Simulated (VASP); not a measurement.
Wanted: the native input for a VASP 6.6.1 run.

- Task: single point
- Functional: PBE
- Potentials or basis: VASP PAW PBE potentials, release 64 (Sm_3, O), 4f in core
- Cutoff: 600 eV
- k mesh: 6 × 6 × 4
- Occupations: gaussian, width 0.1 eV
- Spin: no spin polarisation
- Dipole correction: no
- Mended: yes
- Further INCAR settings: ALGO = Normal; EDIFF = 1e-06; NBANDS = 30

The structure of SmO5 lies in POSCAR:

```
SmO5
1.0
    3.9120332238      0.0000000000      0.0000000000
   -1.9560166119      3.3879201523      0.0000000000
    0.0000000000      0.0000000000      5.8230092323
Sm O
1 5
Direct
    0.0000000000      0.0000000000      0.0000000000
    0.3333333333      0.6666666667      0.0000000000
    0.6666666667      0.3333333333      0.0000000000
    0.5000000000      0.0000000000      0.5000000000
    0.5000000000      0.5000000000      0.5000000000
    0.0000000000      0.5000000000      0.5000000000
```

The cell was built from a structure type or drawn by symmetry, and may not be a known phase.

The input as run:

INCAR

```
SYSTEM = SmO5
ALGO     = Normal         ! electronic algorithm
EDIFF    = 1E-6           ! SCF threshold, eV
ENCUT    = 600            ! plane-wave cutoff, eV
GGA      = PE             ! functional
GGA_COMPAT= .FALSE.      
ISIF     = 2              ! what is computed and relaxed
ISMEAR   = 0              ! smearing method
LASPH    = .TRUE.         ! aspherical terms in the spheres
LCHARG   = .TRUE.         ! write CHGCAR
LELF     = .TRUE.         ! ELF
LMAXMIX  = 6              ! l up to which the mixer works
LREAL    = .FALSE.        ! projectors in reciprocal space
LVHAR    = .TRUE.       
LWAVE    = .FALSE.        ! write WAVECAR
NBANDS   = 30             ! bands
NELM     = 200            ! most SCF steps
PREC     = Accurate       ! precision mode
SIGMA    = 0.1            ! smearing width, eV
```

KPOINTS

```
k-points
0
G
  6 6 4
  0 0 0
```

Potentials or basis: VASP PAW PBE potentials, release 64 (Sm_3, O), 4f in core.

The run is started by

```console
$ cat potpaw_PBE.64/Sm_3/POTCAR potpaw_PBE.64/O/POTCAR > POTCAR
$ mpirun -np 1 vasp_std > vasp.out
```

It gave:

```yaml
Pressure: 0.5 GPa
Band_gap_on_the_k_mesh: zero (an odd number of electrons rules out a gap without spin polarisation)
```

Caveat: spin-orbit coupling is left out, which moves the levels of the heavy elements; the 4f electrons are frozen in the core, so they carry no moment and show no levels; an odd number of electrons without spin polarisation forces a metal; a magnetic or distorted state may lie lower; the run has no spin polarisation.

Run time: 35 s on 1 thread of Intel(R) Xeon(R) 6975P-C (Granite Rapids), on a shared host, peak memory 0.24 GiB.
